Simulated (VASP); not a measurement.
SiC: relaxation of cell and atoms with LDA

Crystal: SiC.

```xyz
8
Lattice="3.0757 0.0000 0.0000 -1.5378 2.6636 0.0000 0.0000 0.0000 10.0706" Properties=species:S:1:pos:R:3 pbc="T T T"
Si    1.5378    0.8879    9.4447
Si    0.0000    1.7758    4.4094
Si    0.0000    0.0000    6.9275
Si    0.0000    0.0000    1.8922
C     1.5378    0.8879    7.5510
C     0.0000    1.7758    2.5157
C     0.0000    0.0000    5.0400
C     0.0000    0.0000    0.0046
```

* Program: VASP 6.6.1
* Task: relaxation of cell and atoms
* Functional: LDA
* Potentials or basis: VASP PAW LDA potentials, release 64 (Si, C)
* Cutoff: 600 eV
* k mesh: 12 × 12 × 4
* Occupations: gaussian, width 0.01 eV
* Spin: no spin polarisation
* Dipole correction: no
* Further INCAR settings: ALGO = Normal; EDIFF = 1e-07; IBRION = 2; EDIFFG = -0.0005; NSW = 80; ISIF = 3

```json
{
 "Relaxed volume": "10.15 Å³/atom",
 "Relaxed cell": "a = 3.059 Å, b = 3.059 Å, c = 10.016 Å, α = 90.00°, β = 90.00°, γ = 120.00°",
 "Space group after relaxing (to 0.1 Å)": "P6_3mc (No. 186)",
 "Energy gained by relaxing": "1.8 meV/atom",
 "Ionic steps": "8",
 "Pressure after relaxing": "0.0 GPa",
 "Band gap on the k mesh": "2.17 eV (least direct gap 3.30 eV)"
}
```

The path:
```
step  energy change (eV)  largest force (eV/Å)  pressure (GPa)  volume (Å³)
   1              0.0000                0.0045           -3.56        82.50
   2              0.0028                0.0135            4.10        79.80
   3             -0.0148                0.0040           -0.01        81.20
   4             -0.0148                0.0042            0.06        81.17
   5             -0.0148                0.0044           -0.05        81.21
   6             -0.0148                0.0013            0.00        81.19
   7             -0.0148                0.0012            0.00        81.19
   8             -0.0148                0.0005            0.00        81.19
```

Final structure:
```
Si C
1.0
     3.05945    0.00000    0.00000
    -1.52973    2.64956    0.00000
     0.00000    0.00000   10.01582
Si C
4 4
Direct
  0.66667 0.33333 0.93784
  0.33333 0.66667 0.43784
  0.00000 0.00000 0.68790
  0.00000 0.00000 0.18790
  0.66667 0.33333 0.74981
  0.33333 0.66667 0.24981
  0.00000 0.00000 0.50045
  0.00000 0.00000 0.00045
```

Levels at points of the mesh, in eV from the valence-band top:
| k point | band 13 | band 14 | band 15 | band 16 | band 17 | band 18 | band 19 | band 20 |
| --- | --- | --- | --- | --- | --- | --- | --- | --- |
| (0.00, 0.00, 0.00) | -0.59 | -0.05 | 0.00 | 0.00 | 5.21 | 5.78 | 6.42 | 6.55 |
| (0.50, 0.00, 0.00) | -2.39 | -2.24 | -1.59 | -1.13 | 2.17 | 2.30 | 4.18 | 4.77 |
| (0.00, 0.00, 0.50) | -0.21 | -0.21 | -0.21 | -0.21 | 5.42 | 5.42 | 6.90 | 6.90 |
| (0.50, 0.00, 0.50) | -2.53 | -2.53 | -1.57 | -1.57 | 2.58 | 2.58 | 4.17 | 4.17 |

Wall time 6.1 min on 1 thread of Intel(R) Xeon(R) Platinum 8488C (Sapphire Rapids) (shared host), peak memory 0.25 GiB.

A k mesh can miss the band edges.
